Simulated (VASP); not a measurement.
# Mo (Fd-3m) in VASP: a series of runs

Mo is run at these levels: PBE; tasks: single point, relaxation of cell and atoms.

Everything below comes from runs of VASP 6.6.1. Logs are shortened: lines on timing, memory, paths and dates and some standing lists are left out, and cuts for length are marked.

## 1. The cell of the first run

The structure is cubic, space group Fd-3m (No. 227). The conventional cell has a = 5.781 Å, b = 5.781 Å, c = 5.781 Å, α = 90.00°, β = 90.00°, γ = 90.00°. Within 3.3 Å of Mo (site symmetry -43m) lie 4 Mo at 2.50 Å.

## 2. Single point, PBE (volume scaled by 1.05)

Contents of INCAR:

```
PREC = Accurate ; ENCUT = 520
EDIFF = 1E-6 ; ISMEAR = -1
SIGMA = 0.05 ; LREAL = False
LASPH = True ; NELM = 80
ALGO = Normal ; ISIF = 2
LWAVE = False ; LCHARG = True
GGA = PE ; LELF = True
LVHAR = True ; NBANDS = 21
```

Contents of KPOINTS:

```
Automatic mesh
0
Gamma
  11 11 11
```

Contents of POSCAR:

```
Mo
1.0
    0.0000000000      2.8907199721      2.8907199721
    2.8907199721      0.0000000000      2.8907199721
    2.8907199721      2.8907199721      0.0000000000
Mo
2
Direct
    0.0000000000      0.0000000000      0.0000000000
    0.2500000000      0.2500000000      0.2500000000
```

Potentials or basis: VASP PAW PBE potentials, release 64 (Mo_sv).

Run with:

```sh
> cat potpaw_PBE.64/Mo_sv/POTCAR > POTCAR
> mpirun -np 1 vasp_std > vasp.out
```

OUTCAR:

```text
PREC = Accurate
   ENCUT = 520
   EDIFF = 1E-6
   ISMEAR = -1
   LREAL = False
   LASPH = True
   NELM = 80
   ISIF = 2
   GGA = PE

 ion  position               nearest neighbor table
   1  0.000  0.000  0.000-   2 2.50   2 2.50   2 2.50   2 2.50
   2  0.250  0.250  0.250-   1 2.50   1 2.50   1 2.50   1 2.50

  LATTYP: Found a face centered cubic cell.
 ALAT       =     5.7814399442

  Lattice vectors:

 A1 = (   0.0000000000,   2.8907199721,   2.8907199721)
 A2 = (   2.8907199721,   0.0000000000,   2.8907199721)
 A3 = (   2.8907199721,   2.8907199721,   0.0000000000)

Analysis of symmetry for initial positions (statically):
=====================================================================
 Subroutine PRICEL returns:
 Original cell was already a primitive cell.

 Routine SETGRP: Setting up the symmetry group for a
 face centered cubic supercell.

 Subroutine GETGRP returns: Found 48 space group operations
 (whereof 24 operations were pure point group operations)
 out of a pool of 48 trial point group operations.

The static configuration has the point symmetry T_d .
 The point group associated with its full space group is O_h .

Analysis of symmetry for dynamics (positions and initial velocities):
=====================================================================
 Subroutine PRICEL returns:
 Original cell was already a primitive cell.

 Routine SETGRP: Setting up the symmetry group for a
 face centered cubic supercell.

 Subroutine GETGRP returns: Found 48 space group operations
 (whereof 24 operations were pure point group operations)
 out of a pool of 48 trial point group operations.

The dynamic configuration has the point symmetry T_d .
 The point group associated with its full space group is O_h .

 Subroutine INISYM returns: Found 48 space group operations
 (whereof 24 operations are pure point group operations),
 and found     1 'primitive' translations

----------------------------------------------------------------------------------------

                                     Primitive cell

  volume of cell :      48.3112

  direct lattice vectors                    reciprocal lattice vectors
     0.000000000  2.890719972  2.890719972    -0.172967290  0.172967290  0.172967290
     2.890719972  0.000000000  2.890719972     0.172967290 -0.172967290  0.172967290
[... 72 lines left out ...]
   ions per type =               2
   NGX,Y,Z   is equivalent  to a cutoff of  12.20, 12.20, 12.20 a.u.
   NGXF,Y,Z  is equivalent  to a cutoff of  24.40, 24.40, 24.40 a.u.
 SYSTEM =  unknown system
   PREC   = accura    normal or accurate (medium, high low for compatibility)
   ISTART =      0    job   : 0-new  1-cont  2-samecut
   ICHARG =      2    charge: 1-file 2-atom 10-const
   ISPIN  =      1    spin polarized calculation?
   LNONCOLLINEAR =      F non collinear calculations
   LSORBIT =      F    spin-orbit coupling
   LASPH  =      T    aspherical Exc in radial PAW
   ENCUT  =  520.0 eV  38.22 Ry    6.18 a.u.   7.60  7.60  7.60*2*pi/ulx,y,z
   NELM   =     80;   NELMIN=  2; NELMDL= -5     # of ELM steps
   EDIFF  = 0.1E-05   stopping-criterion for ELM
   LREAL  =      F    real-space projection
   EDIFFG = 0.1E-04   stopping-criterion for IOM
   NSW    =      0    number of steps for IOM
   IBRION =     -1    ionic relax: 0-MD 1-quasi-New 2-CG
   NFREE  =      0    steps in history (QN), initial steepest desc. (CG)
   ISIF   =      2    stress and relaxation
   ISYM   =      2    0-nonsym 1-usesym 2-fastsym
   POTIM  = 0.5000    time-step for ionic-motion
   TEBEG  =    0.0;   TEEND  =   0.0 temperature during run
   PSTRESS=    0.0 pullay stress
   NELECT =      28.0000    total number of electrons
   NUPDOWN=      -1.0000    fix difference up-down
   EMIN   =  10.00;   EMAX   =-10.00  energy-range for DOS
   EFERMI =   0.00;   METHOD = LEGACY
   ISMEAR =    -1;   SIGMA  =   0.05  broadening in eV -4-tet -1-fermi 0-gaus
   EFERMI_NEDOS =   21; number of points for ismear=-14 and -15
   IALGO  =     38    algorithm
   IMIX   =      4    mixing-type and parameters
     AMIX     =   0.40;   BMIX     =  1.00
     AMIX_MAG =   1.60;   BMIX_MAG =  1.00
  volume/ion in A,a.u.               =      24.16       163.01
  Fermi-wavevector in a.u.,A,eV,Ry     =   1.364933  2.579350 25.348244  1.863043
  Thomas-Fermi vector in A             =   2.491206
   LORBIT       =      0    0 simple, 1 ext, 2 COOP (PROOUT), +10 PAW based schemes
   GGA     = PE    functional components
   LHFCALC =     F    Hartree Fock is set to
   AEXX    =    0.0000 exact exchange contribution
   IVDW    =     0    specifies the selected vdW correction
   LEPSILON=     F    determine dielectric tensor
   LRPA    =     F    only Hartree local field effects (RPA)
 non-spin polarized calculation
  energy-cutoff  :      520.00
  volume of cell :       48.31
 maximum number of plane-waves:      1321
   NGX = 15   NGY = 15   NGZ = 15

 number of electron      28.0000003 magnetization

 Free energy of the ion-electron system (eV)
  ---------------------------------------------------
  ext. energy  EPLUGINS =         0.00000000
  ---------------------------------------------------
  free energy    TOTEN  =       -17.39631037 eV

  energy without entropy =      -17.37224033  energy(sigma->0) =      -17.38427535

 E-fermi :   6.3528     XC(G=0): -10.6115

 val. band max:        6.3442671371   @ k =  -0.1818   0.2727   0.0909
 cond. band min:       6.3554956197   @ k =  -0.2727   0.2727   0.0000
 fundamental gap:      0.0112284826
 Fermi energy:         6.3528083004

 k-point     1 :       0.0000    0.0000    0.0000
  band No.  band energies     occupation
      1     -54.0712      2.00000
      2     -53.4978      2.00000
      3     -28.4360      2.00000
      4     -28.4360      2.00000
      5     -28.4360      2.00000
      6     -27.4621      2.00000
[... 565 lines left out ...]
     20      14.5814      0.00000
     21      14.8028      0.00000

 [... further k-points ...]
[... 5 lines left out ...]
  --------------------------------------------------------------------------------------
  -------------------------------------------------------------------------------------
  Total       -1.3422318     -1.3422318     -1.3422318      0.0000000      0.0000000      0.0000000
  in kB      -44.5133251    -44.5133251    -44.5133251      0.0000000      0.0000000      0.0000000
  external PRESSURE =     -44.5133251 kB  Pullay stress =       0.0000000 kB

 VOLUME and BASIS-vectors are now :
 -----------------------------------------------------------------------------
  energy-cutoff  :      520.00
  volume of cell :       48.31
      direct lattice vectors                 reciprocal lattice vectors
     0.000000000  2.890719972  2.890719972    -0.172967290  0.172967290  0.172967290
     2.890719972  0.000000000  2.890719972     0.172967290 -0.172967290  0.172967290
     2.890719972  2.890719972  0.000000000     0.172967290  0.172967290 -0.172967290

 POSITION                                       TOTAL-FORCE (eV/Angst)
 -----------------------------------------------------------------------------------
      0.00000      0.00000      0.00000         0.000000      0.000000      0.000000
      1.44536      1.44536      1.44536        -0.000000     -0.000000     -0.000000
 -----------------------------------------------------------------------------------
    total drift:                                0.000000     -0.000000      0.000000

  FREE ENERGIE OF THE ION-ELECTRON SYSTEM (eV)
  ---------------------------------------------------
  free  energy   TOTEN  =       -17.3963103701 eV

  energy  without entropy=      -17.3722403255  energy(sigma->0) =      -17.38427535
```

OSZICAR:

```text
N       E                     dE             d eps       ncg     rms          rms(c)
DAV:   1     0.274029338880E+03    0.27403E+03   -0.16436E+04  2360   0.131E+03
DAV:   2    -0.118564327142E+02   -0.28589E+03   -0.27806E+03  2719   0.407E+02
DAV:   3    -0.176382794818E+02   -0.57818E+01   -0.56225E+01  2885   0.572E+01
DAV:   4    -0.176860248079E+02   -0.47745E-01   -0.47674E-01  2552   0.514E+00
DAV:   5    -0.176864525441E+02   -0.42774E-03   -0.42769E-03  2761   0.499E-01    0.112E+01
DAV:   6    -0.174293428941E+02    0.25711E+00   -0.70650E-01  2507   0.667E+00    0.427E+00
DAV:   7    -0.174001532626E+02    0.29190E-01   -0.72847E-02  2799   0.240E+00    0.119E+00
DAV:   8    -0.173961990358E+02    0.39542E-02   -0.10845E-02  2442   0.746E-01    0.145E-01
DAV:   9    -0.173962785963E+02   -0.79560E-04   -0.14441E-04  2822   0.102E-01    0.500E-02
DAV:  10    -0.173963106429E+02   -0.32047E-04   -0.25081E-05  2537   0.428E-02    0.978E-03
DAV:  11    -0.173963103701E+02    0.27281E-06   -0.93445E-07  1792   0.658E-03
   1 F= -.17396310E+02 E0= -.17384275E+02  d E =-.240700E-01
```

It took 44 s on 1 thread of Intel Xeon Platinum 8259CL at 2.50GHz (Skylake/Cascade Lake), shared host; peak memory 0.19 GiB.

Results:

```yaml
Free_energy: -17.3963 eV
Pressure: -4.5 GPa
Band_gap_on_the_k_mesh: zero (band 14 reaches 6.59 eV, above the bottom of band 15 at 6.13 eV)
```

Caveat: the cell differs from its parent crystal (volume scaled by 1.05).

## 3. Relaxation of cell and atoms, PBE

This run uses another cell than the first one, of 31.03 Å³/atom, 1.285 times its volume.

Contents of INCAR:

```
  ALGO = Normal
  EDIFF = 1E-6
  EDIFFG = -0.005
  ENCUT = 600
  GGA = PE
  IBRION = 2
  ISIF = 3
  ISMEAR = -1
  LASPH = T
  LCHARG = F
  LREAL = F
  LWAVE = F
  NELM = 60
  NSW = 100
  PREC = Accurate
  SIGMA = 0.05
```

Contents of KPOINTS:

```
k-points
0
Gamma
  11 11 11
```

Contents of POSCAR:

```
Mo
1.0
    0.0000000000      3.1425578974      3.1425578974
    3.1425578974      0.0000000000      3.1425578974
    3.1425578974      3.1425578974      0.0000000000
Mo
2
Direct
    0.0000000000      0.0000000000      0.0000000000
    0.2500000000      0.2500000000      0.2500000000
```

Potentials or basis: VASP PAW PBE potentials, release 64 (Mo_sv).

Run with:

```sh
> cat potpaw_PBE.64/Mo_sv/POTCAR > POTCAR
> mpirun -np 1 vasp_std > vasp.out
```

Run time: 5.3 min. Hardware: 1 thread of Intel Xeon Platinum 8259CL at 2.50GHz (Skylake/Cascade Lake), shared host; peak memory 0.24 GiB.

Results (log left out):

* Free energy: -17.4313 eV
* Relaxed volume: 23.09 Å³/atom
* Relaxed cell: a = 4.027 Å, b = 4.027 Å, c = 4.027 Å, α = 60.00°, β = 60.00°, γ = 60.00°
* Space group after relaxing (to 0.05 Å): Fd-3m (No. 227)
* Energy gained by relaxing: 552.8 meV/atom
* Ionic steps: 11
* Pressure after relaxing: 0.0 GPa
* Band gap on the k mesh: zero (band 14 reaches 7.08 eV, above the bottom of band 15 at 6.62 eV)

Step by step:
| step | energy change (eV) | largest force (eV/Å) | pressure (GPa) | volume (Å³) |
| --- | --- | --- | --- | --- |
| 1 | 0.0000 | 0.0000 | -17.37 | 62.07 |
| 2 | -0.0869 | 0.0000 | 41.09 | 36.48 |
| 3 | -1.1034 | 0.0000 | -1.25 | 46.74 |
| 4 | -1.1054 | 0.0000 | -0.32 | 46.33 |
| 5 | -1.1054 | 0.0000 | 0.34 | 46.04 |
| 6 | -1.1054 | 0.0000 | -0.35 | 46.34 |
| 7 | -1.1055 | 0.0000 | -0.10 | 46.19 |
| 8 | -1.1055 | 0.0000 | 0.06 | 46.15 |
| 9 | -1.1055 | 0.0000 | 0.06 | 46.17 |
| 10 | -1.1055 | 0.0000 | 0.04 | 46.18 |
| 11 | -1.1055 | 0.0000 | 0.02 | 46.18 |

Final structure:
```
Mo
1.0
     0.00000    2.84760    2.84760
     2.84760    0.00000    2.84760
     2.84760    2.84760    0.00000
Mo
2
Direct
  0.00000 0.00000 0.00000
  0.25000 0.25000 0.25000
```

Levels at points of the mesh, in eV from the Fermi level:
```csv
k point,band 12,band 13,band 14,band 15,band 16,band 17
"(0.00, 0.00, 0.00)",-1.33,-1.33,-1.33,1.29,1.29,1.29
```

Caveat: the volume moved by over 15 % at a fixed basis, so the end points are rough.
